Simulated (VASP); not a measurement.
# SnC3 (P-4m2) in VASP: notebook

SnC3 is run at these levels: PBE; tasks: single point.

All numbers are computed with VASP 6.6.1; they aren't measurements. Logs are shortened: lines on timing, memory, paths and dates and some standing lists are left out, and cuts for length are marked.

### Step 1. The cell of the first run

It takes space group P-4m2 (No. 115, tetragonal). Conventional cell: a = 2.979 Å, b = 2.979 Å, c = 4.644 Å, α = 90.00°, β = 90.00°, γ = 90.00°. C (site symmetry 2mm) has 2 C at 1.71 Å and 2 Sn at 2.11 Å within 2.3 Å. C (site symmetry -4m2) has 4 C at 1.71 Å within 2.3 Å. Within 2.8 Å of Sn (site symmetry -4m2) lie 4 C at 2.11 Å.

### Step 2. Single point, PBE

INCAR

```
PREC = Accurate
ENCUT = 600
EDIFF = 1E-6
ISMEAR = 0
SIGMA = 0.01
LREAL = F
LASPH = T
NELM = 120
ALGO = Normal
ISIF = 2
LWAVE = F
LCHARG = F
GGA = PE
NBANDS = 21
GGA_COMPAT = F
```

KPOINTS

```
regular mesh
0
Gamma
  6 6 4
```

POSCAR

```
SnC3
1.0
    2.9788882490      0.0000000000      0.0000000000
    0.0000000000      2.9788882490      0.0000000000
    0.0000000000      0.0000000000      4.6435166634
C Sn
3 1
Direct
    0.5000000000      0.0000000000      0.8203632738
    0.5000000000      0.5000000000      0.0000000000
    0.0000000000      0.5000000000      0.1796367262
    0.0000000000      0.0000000000      0.5000000000
```

Potentials or basis: VASP PAW PBE potentials, release 64 (C, Sn_d).

Run with:

```
cat potpaw_PBE.64/C/POTCAR potpaw_PBE.64/Sn_d/POTCAR > POTCAR
mpirun -np 1 vasp_std > vasp.out
```

OUTCAR:

```text
PREC = Accurate
   ENCUT = 600
   EDIFF = 1E-6
   ISMEAR = 0
   LREAL = F
   LASPH = T
   NELM = 120
   ISIF = 2
   GGA = PE

 ion  position               nearest neighbor table
   1  0.500  0.000  0.820-   2 1.71   2 1.71   4 2.11   4 2.11
   2  0.500  0.500  0.000-   1 1.71   3 1.71   1 1.71   3 1.71
   3  0.000  0.500  0.180-   2 1.71   2 1.71   4 2.11   4 2.11
   4  0.000  0.000  0.500-   1 2.11   3 2.11   3 2.11   1 2.11

  LATTYP: Found a simple tetragonal cell.
 ALAT       =     2.9788882490
 C/A-ratio  =     1.5588086142

  Lattice vectors:

 A1 = (   2.9788882490,   0.0000000000,   0.0000000000)
 A2 = (   0.0000000000,   2.9788882490,   0.0000000000)
 A3 = (   0.0000000000,   0.0000000000,   4.6435166634)

Analysis of symmetry for initial positions (statically):
=====================================================================
 Subroutine PRICEL returns:
 Original cell was already a primitive cell.

 Routine SETGRP: Setting up the symmetry group for a
 simple tetragonal supercell.

 Subroutine GETGRP returns: Found  8 space group operations
 (whereof  8 operations were pure point group operations)
 out of a pool of 16 trial point group operations.

The static configuration has the point symmetry D_2d.

Analysis of symmetry for dynamics (positions and initial velocities):
=====================================================================
 Subroutine PRICEL returns:
 Original cell was already a primitive cell.

 Routine SETGRP: Setting up the symmetry group for a
 simple tetragonal supercell.

 Subroutine GETGRP returns: Found  8 space group operations
 (whereof  8 operations were pure point group operations)
 out of a pool of 16 trial point group operations.

The dynamic configuration has the point symmetry D_2d.

 Subroutine INISYM returns: Found  8 space group operations
 (whereof  8 operations are pure point group operations),
 and found     1 'primitive' translations

----------------------------------------------------------------------------------------

                                     Primitive cell

  volume of cell :      41.2055

  direct lattice vectors                    reciprocal lattice vectors
     2.978888249  0.000000000  0.000000000     0.335695708  0.000000000  0.000000000
[... 88 lines left out ...]
   ENCUT  =  600.0 eV  44.10 Ry    6.64 a.u.   5.95  5.95  9.27*2*pi/ulx,y,z
   NELM   =    120;   NELMIN=  2; NELMDL= -5     # of ELM steps
   EDIFF  = 0.1E-05   stopping-criterion for ELM
   LREAL  =      F    real-space projection
   EDIFFG = 0.1E-04   stopping-criterion for IOM
   NSW    =      0    number of steps for IOM
   IBRION =     -1    ionic relax: 0-MD 1-quasi-New 2-CG
   NFREE  =      0    steps in history (QN), initial steepest desc. (CG)
   ISIF   =      2    stress and relaxation
   ISYM   =      2    0-nonsym 1-usesym 2-fastsym
   POTIM  = 0.5000    time-step for ionic-motion
   TEBEG  =    0.0;   TEEND  =   0.0 temperature during run
   PSTRESS=    0.0 pullay stress
   NELECT =      26.0000    total number of electrons
   NUPDOWN=      -1.0000    fix difference up-down
   EMIN   =  10.00;   EMAX   =-10.00  energy-range for DOS
   EFERMI =   0.00;   METHOD = LEGACY
   ISMEAR =     0;   SIGMA  =   0.01  broadening in eV -4-tet -1-fermi 0-gaus
   EFERMI_NEDOS =   21; number of points for ismear=-14 and -15
   IALGO  =     38    algorithm
   IMIX   =      4    mixing-type and parameters
     AMIX     =   0.40;   BMIX     =  1.00
     AMIX_MAG =   1.60;   BMIX_MAG =  1.00
  volume/ion in A,a.u.               =      10.30        69.52
  Fermi-wavevector in a.u.,A,eV,Ry     =   1.404152  2.653463 26.825831  1.971643
  Thomas-Fermi vector in A             =   2.526742
   LORBIT       =      0    0 simple, 1 ext, 2 COOP (PROOUT), +10 PAW based schemes
   GGA     = PE    functional components
   LHFCALC =     F    Hartree Fock is set to
   AEXX    =    0.0000 exact exchange contribution
   IVDW    =     0    specifies the selected vdW correction
   LEPSILON=     F    determine dielectric tensor
   LRPA    =     F    only Hartree local field effects (RPA)
 non-spin polarized calculation
 Gauss-broadening in eV      SIGMA  =   0.01
  energy-cutoff  :      600.00
  volume of cell :       41.21
 maximum number of plane-waves:      1400
 NGX is ok and might be reduce to    24

 number of electron      25.9999995 magnetization

 Free energy of the ion-electron system (eV)
  ---------------------------------------------------
  ext. energy  EPLUGINS =         0.00000000
  ---------------------------------------------------
  free energy    TOTEN  =       -25.30533639 eV

  energy without entropy =      -25.30533639  energy(sigma->0) =      -25.30533639

 E-fermi :  10.5314     XC(G=0): -11.9387

 val. band max:       10.4439941561   @ k =   0.0000   0.0000   0.0000
 cond. band min:      10.7774864115   @ k =   0.5000   0.0000   0.5000
 fundamental gap:      0.3334922554
 Fermi energy:        10.5313712994

 k-point     1 :       0.0000    0.0000    0.0000
  band No.  band energies     occupation
      1     -12.4098      2.00000
      2     -11.8372      2.00000
      3     -11.7546      2.00000
      4     -11.7335      2.00000
      5     -11.7335      2.00000
      6      -7.8229      2.00000
[... 565 lines left out ...]
     20      19.9584      0.00000
     21      20.3163      0.00000

 [... further k-points ...]

------------------------ aborting loop because EDIFF is reached ----------------------------------------

  FORCE on cell =-STRESS in cart. coord.  units (eV):
  Direction    XX          YY          ZZ          XY          YZ          ZX
  --------------------------------------------------------------------------------------
  -------------------------------------------------------------------------------------
  Total        0.5879904      0.5879904      0.7565720      0.0000000      0.0000000     -0.0000000
  in kB       22.8625891     22.8625891     29.4174764      0.0000000      0.0000000     -0.0000000
  external PRESSURE =      25.0475515 kB  Pullay stress =       0.0000000 kB

 VOLUME and BASIS-vectors are now :
 -----------------------------------------------------------------------------
  energy-cutoff  :      600.00
  volume of cell :       41.21
      direct lattice vectors                 reciprocal lattice vectors
     2.978888249  0.000000000  0.000000000     0.335695708  0.000000000  0.000000000
     0.000000000  2.978888249  0.000000000     0.000000000  0.335695708  0.000000000
     0.000000000  0.000000000  4.643516663     0.000000000  0.000000000  0.215354024

 POSITION                                       TOTAL-FORCE (eV/Angst)
 -----------------------------------------------------------------------------------
      1.48944      0.00000      3.80937        -0.000000     -0.000000      0.326514
      1.48944      1.48944      0.00000        -0.000000      0.000000      0.000000
      0.00000      1.48944      0.83415         0.000000     -0.000000     -0.326514
      0.00000      0.00000      2.32176        -0.000000      0.000000      0.000000
 -----------------------------------------------------------------------------------
    total drift:                                0.000000     -0.000000     -0.000000

  FREE ENERGIE OF THE ION-ELECTRON SYSTEM (eV)
  ---------------------------------------------------
  free  energy   TOTEN  =       -25.3053363857 eV

  energy  without entropy=      -25.3053363857  energy(sigma->0) =      -25.30533639
```

OSZICAR:

```text
N       E                     dE             d eps       ncg     rms          rms(c)
DAV:   1     0.204003664776E+03    0.20400E+03   -0.14294E+04  1355   0.196E+03
DAV:   2    -0.423793196503E+01   -0.20824E+03   -0.19788E+03  1333   0.470E+02
DAV:   3    -0.265580607144E+02   -0.22320E+02   -0.21900E+02  1501   0.118E+02
DAV:   4    -0.273041874564E+02   -0.74613E+00   -0.74385E+00  1556   0.212E+01
DAV:   5    -0.273200364472E+02   -0.15849E-01   -0.15835E-01  1537   0.327E+00    0.875E+00
DAV:   6    -0.254034879003E+02    0.19165E+01   -0.52062E+00  1896   0.201E+01    0.408E+00
DAV:   7    -0.253223344259E+02    0.81153E-01   -0.53227E-01  1500   0.432E+00    0.209E+00
DAV:   8    -0.253051772307E+02    0.17157E-01   -0.60102E-02  1648   0.199E+00    0.637E-01
DAV:   9    -0.253053013684E+02   -0.12414E-03   -0.83604E-03  1540   0.641E-01    0.137E-01
DAV:  10    -0.253052607520E+02    0.40616E-04   -0.11916E-03  1548   0.241E-01    0.597E-02
DAV:  11    -0.253053276137E+02   -0.66862E-04   -0.15339E-04  1704   0.109E-01    0.252E-02
DAV:  12    -0.253053350258E+02   -0.74121E-05   -0.24513E-05  1490   0.320E-02    0.690E-03
DAV:  13    -0.253053363673E+02   -0.13415E-05   -0.34881E-06  1478   0.158E-02    0.151E-03
DAV:  14    -0.253053363857E+02   -0.18341E-07   -0.38427E-07   865   0.415E-03
   1 F= -.25305336E+02 E0= -.25305336E+02  d E =-.545417E-37
```

It took 35 s on 1 thread of Intel Xeon 8481C, shared host; peak memory 0.17 GiB.

What came out:

- Free energy: -25.3053 eV
- Pressure: 2.5 GPa
- Largest force: 0.327 eV/Å
- Band gap on the k mesh: 0.33 eV (least direct gap 0.61 eV)

Forces in eV/Å, atoms in the order of the input:
```
C    0.000  0.000  0.327
C    0.000  0.000  0.000
C    0.000  0.000 -0.327
Sn   0.000  0.000  0.000
```

Levels at points of the mesh, in eV from the valence-band top:
| k point | band 9 | band 10 | band 11 | band 12 | band 13 | band 14 | band 15 | band 16 | band 17 | band 18 |
| --- | --- | --- | --- | --- | --- | --- | --- | --- | --- | --- |
| (0.00, 0.00, 0.00) | -6.23 | -6.23 | -1.59 | 0.00 | 0.00 | 0.61 | 0.98 | 2.72 | 4.80 | 4.80 |
| (0.50, 0.00, 0.00) | -7.32 | -6.82 | -6.46 | -5.18 | -0.72 | 1.93 | 3.18 | 4.10 | 6.11 | 7.25 |
| (0.50, 0.50, 0.00) | -7.86 | -6.73 | -5.54 | -5.54 | -3.62 | 0.68 | 0.68 | 2.06 | 2.34 | 9.24 |
| (0.00, 0.00, 0.50) | -5.92 | -5.92 | -5.59 | -1.16 | -1.16 | 0.56 | 1.86 | 4.05 | 4.96 | 6.72 |
| (0.50, 0.00, 0.50) | -10.25 | -5.18 | -3.45 | -2.86 | -0.54 | 0.33 | 2.36 | 2.83 | 5.86 | 7.29 |
| (0.50, 0.50, 0.50) | -7.01 | -6.67 | -6.67 | -6.62 | -6.16 | 3.66 | 3.66 | 4.85 | 5.93 | 6.07 |

Caveat: spin-orbit coupling is left out, which moves the levels of the heavy elements.

### Step 3. Single point, PBE

INCAR

```
  ALGO = Normal
  EDIFF = 1E-6
  ENCUT = 600
  GGA = PE
  GGA_COMPAT = F
  ISIF = 2
  ISMEAR = 0
  LASPH = T
  LCHARG = F
  LREAL = F
  LWAVE = F
  NBANDS = 21
  NELM = 120
  PREC = Accurate
  SIGMA = 0.01
```

KPOINTS

```
k-points
0
Gamma
  4 4 4
```

POSCAR is that of step 2.

Potentials or basis: VASP PAW PBE potentials, release 64 (C, Sn_d).

Run with:

```
cat potpaw_PBE.64/C/POTCAR potpaw_PBE.64/Sn_d/POTCAR > POTCAR
mpirun -np 1 vasp_std > vasp.out
```

It took 8.5 s on 1 thread of Intel Xeon 8481C, shared host; peak memory 0.17 GiB.

The run converged. Its results:

```yaml
Free_energy: -25.2250 eV
Pressure: 2.4 GPa
Largest_force: 0.333 eV/Å
Band_gap_on_the_k_mesh: 0.32 eV (least direct gap 0.60 eV)
```

Forces in eV/Å, atoms in the order of the input:
```
C    0.000  0.000  0.333
C    0.000  0.000  0.000
C    0.000  0.000 -0.333
Sn   0.000  0.000  0.000
```

Stress tensor (GPa, compression positive):
```
2.70 0.00 0.00
0.00 2.70 0.00
0.00 0.00 1.91
```

Levels at points of the mesh, in eV from the valence-band top:
```csv
k point,band 9,band 10,band 11,band 12,band 13,band 14,band 15,band 16,band 17,band 18
"(0.00, 0.00, 0.00)",-6.23,-6.23,-1.60,0.00,0.00,0.60,0.97,2.72,4.78,4.78
"(0.50, 0.00, 0.00)",-7.33,-6.83,-6.47,-5.18,-0.73,1.93,3.17,4.10,6.10,7.25
"(0.50, 0.50, 0.00)",-7.87,-6.73,-5.55,-5.55,-3.62,0.66,0.66,2.05,2.33,9.23
"(0.00, 0.00, 0.50)",-5.92,-5.92,-5.60,-1.17,-1.17,0.56,1.86,4.05,4.94,6.71
"(0.50, 0.00, 0.50)",-10.27,-5.18,-3.46,-2.86,-0.54,0.32,2.35,2.83,5.86,7.29
"(0.50, 0.50, 0.50)",-7.01,-6.68,-6.68,-6.63,-6.16,3.65,3.65,4.83,5.92,6.07
```

Caveat: the k points lie up to 0.53 Å⁻¹ apart; spin-orbit coupling is left out, which moves the levels of the heavy elements. A k mesh can miss the band edges.
